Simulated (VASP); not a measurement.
# Hf8HO16 (a cell with a defect) in VASP: further runs

The runs below take Hf8HO16 (a cell with a defect) through single point, with PBE.

Program: VASP 6.6.1. These are calculated values, not measurements. Logs are shortened: lines on timing, memory, paths and dates and some standing lists are left out, and cuts for length are marked.

### 1 The cell of the first run

The cell holds a defect, 25 atoms: a = 7.471 Å, b = 6.784 Å, c = 7.336 Å, α = 63.75°, β = 65.72°, γ = 61.72°.

### 2 Single point, PBE

File INCAR:

```
SYSTEM = Hf8HO16
  PREC = Accurate
  ENCUT = 520
  EDIFF = 1E-6
  ISMEAR = -1
  SIGMA = 0.01
  LREAL = .False.
  LASPH = .True.
  NELM = 120
  ALGO = Normal
  ISIF = 2
  LWAVE = .False.
  LCHARG = .False.
  GGA = PE
  NBANDS = 106
  NELECT = 178.0
  GGA_COMPAT = .False.
```

File KPOINTS:

```
regular mesh
0
Gamma
  1 1 1
  0 0 0
```

File POSCAR:

```
Hf8HO16
1.0
   -0.8929106200      5.2124939800      5.2775973300
    4.2687115500      0.0000000000      5.2725637200
    5.1616221700      5.2124939800     -0.0050336100
Hf O H
8 16 1
Direct
    0.4440172484      0.2738034250      0.0037070156
    0.9316294116      0.7748925341      0.5173236490
    0.0043843555      0.7835489809      0.9465289133
    0.4905048093      0.3169032123      0.4239733543
    0.0496310366      0.2355580309      0.4950159774
    0.5412816192      0.7349268004      0.9928291574
    0.4915106908      0.7309430311      0.5484595445
    0.9841705388      0.2304987835      0.0541736592
    0.1305585843      0.8476873749      0.6055764051
    0.6597083027      0.3148680720      0.0953298507
    0.1096570009      0.4228067168      0.1306639369
    0.6030750058      0.9264062810      0.6247490989
    0.3697752803      0.6614910358      0.8724621069
    0.8709263414      0.1627506754      0.3839724745
    0.3822127009      0.1001580413      0.3606162803
    0.8847536060      0.5904727434      0.8699571326
    0.2979355162      0.0319382473      0.0500476757
    0.7945206691      0.5256432474      0.5601654111
    0.0488999737      0.1125684379      0.8077851523
    0.5750897006      0.6236567884      0.2936801085
    0.1729534956      0.4563959878      0.5094617209
    0.6958645368      0.9796816519      0.9446668737
    0.4522057438      0.3824905260      0.6910582249
    0.9540574880      0.8627735602      0.2065262985
    0.3472110794      0.5819279919      0.2007094851
```

Potentials or basis: VASP PAW PBE potentials, release 64 (Hf_pv, O, H).

Run with:

```
> cat potpaw_PBE.64/Hf_pv/POTCAR potpaw_PBE.64/O/POTCAR potpaw_PBE.64/H/POTCAR > POTCAR
> mpirun -np 1 vasp_gam > vasp.out
```

OUTCAR:

```text
SYSTEM = Hf8HO16
   PREC = Accurate
   ENCUT = 520
   EDIFF = 1E-6
   ISMEAR = -1
   LREAL = .False.
   LASPH = .True.
   NELM = 120
   ISIF = 2
   GGA = PE
   NELECT = 178.0

 ion  position               nearest neighbor table
   1  0.444  0.274  0.004-  23 2.06  22 2.06  10 2.15  11 2.16  17 2.21  13 2.23  15 2.29   4 3.39
                             6 3.40   7 3.44   8 3.44   3 3.47   6 3.49   5 3.59
   2  0.932  0.775  0.517-  24 2.04  21 2.06  12 2.11   9 2.15  18 2.22  14 2.25  16 2.28   7 3.35
                             5 3.40   3 3.44   8 3.47   6 3.51   5 3.55   4 3.61   4 3.85
   3  0.004  0.784  0.947-  22 2.05  24 2.05  19 2.13  11 2.14   9 2.20  16 2.24  13 2.34   8 3.38
                             5 3.40   2 3.44   1 3.47   6 3.49   8 3.54   7 3.58
   4  0.491  0.317  0.424-  25 2.02  21 2.02  23 2.08  20 2.15  10 2.22  15 2.25  12 2.31  14 2.46
                             6 3.21   7 3.32   5 3.39   1 3.39   8 3.53   2 3.61   7 3.66   2 3.85
   5  0.050  0.236  0.495-  19 2.06  18 2.06  14 2.14  15 2.15  21 2.15   9 2.23  11 2.35   4 3.39
                             2 3.40   3 3.40   7 3.46   8 3.48   2 3.55   1 3.59
   6  0.541  0.735  0.993-  25 1.93  17 2.05  20 2.08  13 2.14  16 2.20  22 2.28  12 2.37  10 2.39
                             4 3.21   1 3.40   7 3.44   8 3.46   1 3.49   3 3.49   2 3.51
   7  0.492  0.731  0.548-  18 2.03  20 2.06  13 2.08  15 2.18  12 2.20  23 2.23   9 2.33   4 3.32
                             2 3.35   1 3.44   6 3.44   5 3.46   3 3.58   4 3.66
   8  0.984  0.230  0.054-  17 2.07  19 2.08  14 2.12  16 2.13  10 2.13  11 2.27  24 2.32   3 3.38
                             1 3.44   6 3.46   2 3.47   5 3.48   4 3.53   3 3.54
   9  0.131  0.848  0.606-   2 2.15   3 2.20   5 2.23   7 2.33
  10  0.660  0.315  0.095-   8 2.13   1 2.15   4 2.22   6 2.39
  11  0.110  0.423  0.131-   3 2.14   1 2.16   8 2.27   5 2.35
  12  0.603  0.926  0.625-   2 2.11   7 2.20   4 2.31   6 2.37
  13  0.370  0.661  0.872-   7 2.08   6 2.14   1 2.23   3 2.34
  14  0.871  0.163  0.384-   8 2.12   5 2.14   2 2.25   4 2.46
  15  0.382  0.100  0.361-   5 2.15   7 2.18   4 2.25   1 2.29
  16  0.885  0.590  0.870-   8 2.13   6 2.20   3 2.24   2 2.28
  17  0.298  0.032  0.050-   6 2.05   8 2.07   1 2.21
  18  0.795  0.526  0.560-   7 2.03   5 2.06   2 2.22
  19  0.049  0.113  0.808-   5 2.06   8 2.08   3 2.13
  20  0.575  0.624  0.294-   7 2.06   6 2.08   4 2.15
  21  0.173  0.456  0.509-   4 2.02   2 2.06   5 2.15
  22  0.696  0.980  0.945-   3 2.05   1 2.06   6 2.28
  23  0.452  0.382  0.691-   1 2.06   4 2.08   7 2.23
  24  0.954  0.863  0.207-   2 2.04   3 2.05   8 2.32
  25  0.347  0.582  0.201-   6 1.93   4 2.02

  LATTYP: Found a base centered monoclinic cell.
 ALAT       =    10.3232492488
 B/A-ratio  =     1.0098552993
 C/A-ratio  =     0.6571515129
 COS(beta)  =    -0.6284796796

  Lattice vectors:

 A1 = (  -5.1616221700,   5.2124939800,   0.0050336100)
 A2 = (  -5.1616221700,  -5.2124939800,   0.0050336100)
 A3 = (   4.2687115500,   0.0000000000,   5.2725637200)

Analysis of symmetry for initial positions (statically):
[... 162 lines left out ...]
   ISMEAR =    -1;   SIGMA  =   0.01  broadening in eV -4-tet -1-fermi 0-gaus
   EFERMI_NEDOS =   21; number of points for ismear=-14 and -15
   IALGO  =     38    algorithm
   IMIX   =      4    mixing-type and parameters
     AMIX     =   0.40;   BMIX     =  1.00
     AMIX_MAG =   1.60;   BMIX_MAG =  1.00
  volume/ion in A,a.u.               =      11.36        76.64
  Fermi-wavevector in a.u.,A,eV,Ry     =   1.401112  2.647717 26.709781  1.963114
  Thomas-Fermi vector in A             =   2.524005
   LORBIT       =      0    0 simple, 1 ext, 2 COOP (PROOUT), +10 PAW based schemes
   GGA     = PE    functional components
   LHFCALC =     F    Hartree Fock is set to
   AEXX    =    0.0000 exact exchange contribution
   IVDW    =     0    specifies the selected vdW correction
   LEPSILON=     F    determine dielectric tensor
   LRPA    =     F    only Hartree local field effects (RPA)
 non-spin polarized calculation
  energy-cutoff  :      520.00
  volume of cell :      283.94
 maximum number of plane-waves:      3825
 NGX is ok and might be reduce to    54
   NGX = 27   NGY = 25   NGZ = 27

 number of electron     178.0000007 magnetization

 Free energy of the ion-electron system (eV)
  ---------------------------------------------------
  ext. energy  EPLUGINS =         0.00000000
  ---------------------------------------------------
  free energy    TOTEN  =      -239.82574034 eV

  energy without entropy =     -239.82574034  energy(sigma->0) =     -239.82574034

 E-fermi :   3.9256     XC(G=0): -11.4157

 val. band max:        3.6870357031   @ k =   0.0000   0.0000   0.0000
 cond. band min:       7.3286301559   @ k =   0.0000   0.0000   0.0000
 fundamental gap:      3.6415944528
 Fermi energy:         3.9256412165

 k-point     1 :       0.0000    0.0000    0.0000
  band No.  band energies     occupation
      1     -26.7022      2.00000
      2     -26.6960      2.00000
      3     -26.6806      2.00000
      4     -26.6518      2.00000
      5     -26.6356      2.00000
      6     -26.6051      2.00000
[... 93 lines left out ...]
    100       8.6051      0.00000
    101       8.7306      0.00000
 [bands above 101 left out]

------------------------ aborting loop because EDIFF is reached ----------------------------------------

  FORCE on cell =-STRESS in cart. coord.  units (eV):
  Direction    XX          YY          ZZ          XY          YZ          ZX
  --------------------------------------------------------------------------------------
  -------------------------------------------------------------------------------------
  Total        5.5211423      8.4020082      0.3171723     -0.0012928      2.2557341     -0.1378187
  in kB       31.1539528     47.4097124      1.7896969     -0.0072949     12.7283506     -0.7776648
  external PRESSURE =      26.7844540 kB  Pullay stress =       0.0000000 kB

 VOLUME and BASIS-vectors are now :
 -----------------------------------------------------------------------------
  energy-cutoff  :      520.00
  volume of cell :      283.94
      direct lattice vectors                 reciprocal lattice vectors
    -0.892910620  5.212493980  5.277597330    -0.096792351  0.095923372  0.078363895
     4.268711550  0.000000000  5.272563720     0.096977163 -0.095923372  0.111147536
     5.161622170  5.212493980 -0.005033610     0.096792351  0.095923372 -0.078363895

 POSITION                                       TOTAL-FORCE (eV/Angst)
 -----------------------------------------------------------------------------------
      0.79145      2.33376      3.78697        -0.026932     -0.031032     -0.024273
      5.14616      7.55266      8.99983        -0.043297     -0.005525     -0.062657
      8.22645      4.95663      4.14969         0.043222     -0.029273      0.053603
      3.10318      4.76671      4.25745         0.062982     -0.044227      0.026505
      3.51630      2.83897      1.50144         0.060265      0.049298      0.046259
      7.77848      7.99654      6.72662         0.050482      0.032346      0.022396
[... 17 lines left out ...]
      3.89705      6.04954      9.58312        -0.009337      0.013635      0.009415
      3.21004      2.85603      4.89968        -0.019072      0.020509      0.016594
 -----------------------------------------------------------------------------------
    total drift:                                0.000231     -0.000359      0.001694

  FREE ENERGIE OF THE ION-ELECTRON SYSTEM (eV)
  ---------------------------------------------------
  free  energy   TOTEN  =      -239.8257403368 eV

  energy  without entropy=     -239.8257403368  energy(sigma->0) =     -239.82574034
```

OSZICAR:

```text
N       E                     dE             d eps       ncg     rms          rms(c)
DAV:   1     0.192967049429E+04    0.19297E+04   -0.11528E+05   212   0.178E+03
DAV:   2    -0.102235840022E+03   -0.20319E+04   -0.19519E+04   310   0.498E+02
DAV:   3    -0.280138409834E+03   -0.17790E+03   -0.17687E+03   238   0.132E+02
DAV:   4    -0.284336093376E+03   -0.41977E+01   -0.41868E+01   248   0.216E+01
DAV:   5    -0.284418821849E+03   -0.82728E-01   -0.82566E-01   248   0.293E+00    0.147E+02
DAV:   6    -0.240618361189E+03    0.43800E+02   -0.25143E+02   224   0.446E+01    0.126E+02
DAV:   7    -0.239915854678E+03    0.70251E+00   -0.13494E+01   248   0.132E+01    0.739E+01
DAV:   8    -0.239920858879E+03   -0.50042E-02   -0.16720E+00   248   0.464E+00    0.145E+01
DAV:   9    -0.239826012907E+03    0.94846E-01   -0.41346E-01   232   0.230E+00    0.512E+00
DAV:  10    -0.239824910316E+03    0.11026E-02   -0.35937E-02   264   0.640E-01    0.102E+00
DAV:  11    -0.239825290269E+03   -0.37995E-03   -0.68203E-03   264   0.349E-01    0.512E-01
DAV:  12    -0.239825692560E+03   -0.40229E-03   -0.17373E-03   280   0.162E-01    0.352E-01
DAV:  13    -0.239825689110E+03    0.34497E-05   -0.43314E-04   240   0.691E-02    0.828E-02
DAV:  14    -0.239825730143E+03   -0.41032E-04   -0.46380E-05   232   0.269E-02    0.306E-02
DAV:  15    -0.239825740184E+03   -0.10041E-04   -0.20736E-05   256   0.163E-02    0.305E-02
DAV:  16    -0.239825740337E+03   -0.15328E-06   -0.15797E-06   152   0.567E-03
   1 F= -.23982574E+03 E0= -.23982574E+03  d E =-.215792E-10
```

stdout:

```text
POSCAR found type information on POSCAR HfO H
 POSCAR found :  3 types and      25 ions
 scaLAPACK will be used
 -----------------------------------------------------------------------------
|                                                                             |
|                                                                             |
|     You have a (more or less) 'large supercell' and for larger cells it     |
|     might be more efficient to use real-space projection operators.         |
|     Therefore, try LREAL= Auto in the INCAR file.                           |
|     Mind: For very accurate calculation, you might also keep the            |
|     reciprocal projection scheme (i.e. LREAL=.FALSE.).                      |
|                                                                             |
 -----------------------------------------------------------------------------

 LDA part: xc-table for (Slater+PW92), standard interpolation
 POSCAR, INCAR and KPOINTS ok, starting setup
 FFT: planning ... GRIDC
 FFT: planning ... GRID_SOFT
 FFT: planning ... GRID
 WAVECAR not read
 entering main loop
 the old and the new charge density differ
 old charge density:   177.00000 new  178.00000
    0.147E+02
```

It took 2.2 min on 1 thread of AMD EPYC 7R13, shared host; peak memory 0.38 GiB.

What came out:

- Free energy: -239.8257 eV
- Largest force: 0.095 eV/Å

Forces on the atoms (eV/Å):
```
Hf  -0.027 -0.031 -0.024
Hf  -0.043 -0.006 -0.063
Hf   0.043 -0.029  0.054
Hf   0.063 -0.044  0.027
Hf   0.060  0.049  0.046
Hf   0.050  0.032  0.022
Hf  -0.027  0.074 -0.042
Hf  -0.008 -0.003 -0.051
O    0.063 -0.017 -0.019
O    0.048  0.006 -0.001
O   -0.066 -0.019  0.033
O   -0.091  0.015  0.003
O   -0.063  0.022  0.025
O   -0.072  0.025  0.041
O    0.063  0.001 -0.018
O    0.040  0.015 -0.014
O   -0.010 -0.023  0.025
O   -0.010 -0.036  0.040
O    0.005 -0.026 -0.052
O    0.033 -0.044 -0.077
O   -0.046 -0.034  0.006
O    0.020  0.027 -0.013
O    0.001  0.012  0.026
O   -0.009  0.014  0.009
H   -0.019  0.021  0.017
```

Levels at points of the mesh, in eV from the Fermi level:
| k point | band 87 | band 88 | band 89 | band 90 | band 91 | band 92 |
| --- | --- | --- | --- | --- | --- | --- |
| (0.00, 0.00, 0.00) | -1.17 | -0.99 | -0.24 | 3.40 | 3.77 | 3.90 |

Caveat: the k points lie up to 1.11 Å⁻¹ apart, too coarse for converged energies, forces and pressures; the cell carries a net charge on a neutralising background, which shifts energy and pressure; the cell is charged against a uniform background, so pressure and absolute levels hang on convention; spin-orbit coupling is left out, which moves the levels of the heavy elements.

### 3 Single point, PBE

File INCAR:

```
PREC     = Accurate       # precision mode
ENCUT    = 520            # plane-wave cutoff, eV
EDIFF    = 1E-6           # SCF threshold, eV
ISMEAR   = -1             # smearing method
SIGMA    = 0.01           # smearing width, eV
LREAL    = F              # projectors in reciprocal space
LASPH    = T              # aspherical terms in the spheres
NELM     = 120            # most SCF steps
ALGO     = Normal         # electronic algorithm
ISIF     = 2              # what is computed and relaxed
LWAVE    = F              # write WAVECAR
LCHARG   = F              # write CHGCAR
GGA      = PE             # functional
NBANDS   = 106            # bands
NELECT   = 178.0        
GGA_COMPAT= F
```

File KPOINTS:

```
Automatic mesh
0
Gamma
  1 1 1
```

File POSCAR:

```
Hf8HO16
1.0
   -0.8929106200      5.2124939800      5.2775973300
    4.2687115500      0.0000000000      5.2725637200
    5.1616221700      5.2124939800     -0.0050336100
Hf O H
8 16 1
Direct
    0.4503974200      0.2632816029      0.0053963956
    0.9588619265      0.7643840264      0.5071978529
    0.0087997657      0.7680786619      0.9515204454
    0.5159700345      0.2686918816      0.4460388048
    0.0561561429      0.2254597640      0.4962502009
    0.5683854039      0.7242393424      0.9829658873
    0.4956327339      0.7155231304      0.5537362114
    1.0093993604      0.1822967738      0.0761292002
    0.1305445772      0.8377226271      0.6275733058
    0.6293160498      0.3363011489      0.1161365180
    0.1177627238      0.3988485743      0.1397100100
    0.6151669431      0.9085102983      0.6303303934
    0.3693477748      0.6513560217      0.8948474127
    0.8405796345      0.1837215255      0.4048001702
    0.3905722838      0.0763097862      0.3692751545
    0.8971920126      0.5725678426      0.8753580465
    0.3270475769      0.0428832260     -0.0093229343
    0.8041757248      0.5193579278      0.5554469164
    0.0479651092      0.1166001693      0.8090207671
    0.5461392620      0.6360591107      0.2938102353
    0.2021886132      0.4672056850      0.4501107504
    0.7056683198      0.9731812116      0.9400437761
    0.4512482747      0.3864505080      0.6925406095
    0.9252040341      0.8752921894      0.2063071330
    0.1532072099      0.9167836902      0.2993539062
```

Potentials or basis: VASP PAW PBE potentials, release 64 (Hf_pv, O, H).

Run with:

```
> cat potpaw_PBE.64/Hf_pv/POTCAR potpaw_PBE.64/O/POTCAR potpaw_PBE.64/H/POTCAR > POTCAR
> mpirun -np 1 vasp_gam > vasp.out
```

Wall time 2.2 min (1 thread of AMD EPYC 7R13, shared host); peak memory 0.38 GiB.

The run converged. Its results:

```
Free energy   : -239.8252 eV
Largest force : 0.103 eV/Å
```

Forces in eV/Å, atoms in the order of the input:
```
Hf  -0.060 -0.046 -0.027
Hf  -0.055 -0.032 -0.042
Hf   0.035 -0.066  0.034
Hf   0.005  0.001  0.033
Hf   0.037  0.041  0.015
Hf   0.029  0.006  0.069
Hf  -0.036  0.039 -0.048
Hf  -0.075  0.047 -0.022
O    0.055 -0.030 -0.034
O    0.075 -0.022 -0.042
O   -0.065 -0.003  0.020
O   -0.041 -0.015  0.027
O   -0.069  0.019  0.021
O   -0.034 -0.006  0.006
O    0.069  0.021 -0.032
O    0.099 -0.025 -0.004
O    0.032  0.045 -0.013
O   -0.024 -0.023  0.020
O   -0.001 -0.017 -0.023
O    0.006 -0.021 -0.008
O    0.006  0.025 -0.021
O    0.023  0.025 -0.040
O   -0.012  0.018  0.051
O   -0.022  0.048  0.076
H    0.022 -0.027 -0.016
```

Levels at points of the mesh, in eV from the Fermi level:
```
           k point  band 87  band 88  band 89  band 90  band 91  band 92
(0.00, 0.00, 0.00)    -1.25    -1.06    -0.31     3.33     3.70     3.82
```

Caveat: the k points lie up to 1.11 Å⁻¹ apart, too coarse for converged energies, forces and pressures; the cell carries a net charge on a neutralising background, which shifts energy and pressure; the cell is charged against a uniform background, so pressure and absolute levels hang on convention; spin-orbit coupling is left out, which moves the levels of the heavy elements.

(Part 1 of 2 ends here.)
